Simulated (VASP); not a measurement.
A run of VASP 6.6.1 is set up as follows.

POSCAR

```
NaF
1.0
    0.0000000000      2.5312613597      2.5312613597
    2.5312613597      0.0000000000      2.5312613597
    2.5312613597      2.5312613597      0.0000000000
Na F
1 1
Direct
    0.0000000000      0.0000000000      0.0000000000
    0.2500000000      0.2500000000      0.2500000000
```

The input INCAR.step1:

```
PREC     = Accurate       # precision mode
ENCUT    = 500            # plane-wave cutoff, eV
EDIFF    = 1E-8           # SCF threshold, eV
ISMEAR   = 0              # smearing method
SIGMA    = 0.01           # smearing width, eV
LREAL    = F              # projectors in reciprocal space
LASPH    = T              # aspherical terms in the spheres
NELM     = 60             # most SCF steps
ALGO     = Normal         # electronic algorithm
LWAVE    = T              # write WAVECAR
LCHARG   = F              # write CHGCAR
GGA      = PE             # functional
```

File INCAR.step2:

```
PREC     = Accurate       # precision mode
ENCUT    = 500            # plane-wave cutoff, eV
EDIFF    = 1E-8           # SCF threshold, eV
ISMEAR   = 0              # smearing method
SIGMA    = 0.01           # smearing width, eV
LREAL    = F              # projectors in reciprocal space
LASPH    = T              # aspherical terms in the spheres
NELM     = 1              # most SCF steps
ALGO     = Exact          # electronic algorithm
LWAVE    = T              # write WAVECAR
LCHARG   = F              # write CHGCAR
GGA      = PE             # functional
NBANDS   = 51             # bands
LOPTICS  = T              # frequency-dependent dielectric function
ISTART   = 1
```

Contents of INCAR.step3:

```
PREC     = Accurate       # precision mode
ENCUT    = 500            # plane-wave cutoff, eV
EDIFF    = 1E-8           # SCF threshold, eV
ISMEAR   = 0              # smearing method
SIGMA    = 0.01           # smearing width, eV
LREAL    = F              # projectors in reciprocal space
LASPH    = T              # aspherical terms in the spheres
ALGO     = EVGW0          # electronic algorithm
LWAVE    = F              # write WAVECAR
LCHARG   = F              # write CHGCAR
GGA      = PE             # functional
NELMGW   = 1            
NBANDS   = 51             # bands
ENCUTGW  = 150.0          # cutoff of the response function
NOMEGA   = 48             # frequency points
PRECFOCK = Fast         
ISTART   = 1            
NBANDSGW = 16
```

KPOINTS

```
Automatic mesh
0
Gamma
  6 6 6
```

Potentials or basis: VASP PAW PBE potentials, release 64 (Na_sv_GW, F_GW).

Command:

```console
$ cat potpaw_PBE.64/Na_sv_GW/POTCAR potpaw_PBE.64/F_GW/POTCAR > POTCAR
$ cp INCAR.step1 INCAR
$ mpirun -np 1 vasp_std > vasp.out
$ cp INCAR.step2 INCAR
$ mpirun -np 1 vasp_std > vasp.out
$ cp INCAR.step3 INCAR
$ mpirun -np 1 vasp_std > vasp.out
```

Problem. What does it give for the quasiparticle gap?

Solution. 9.72 eV.

Problem. Estimate the least direct quasiparticle gap.

Solution. 9.72 eV.

Problem. Estimate the band gap on the k mesh, mean-field level.

Solution. 5.63 eV, direct.

Caveat: bands, screening cutoff and mesh are small and nothing is extrapolated, so the quasiparticle values aren't converged.

The VASP run behind this (2 atoms in its input) needed 6 min on one MPI rank of Intel Xeon Platinum 8259CL (Skylake/Cascade Lake). The host was shared, so the time is rough.
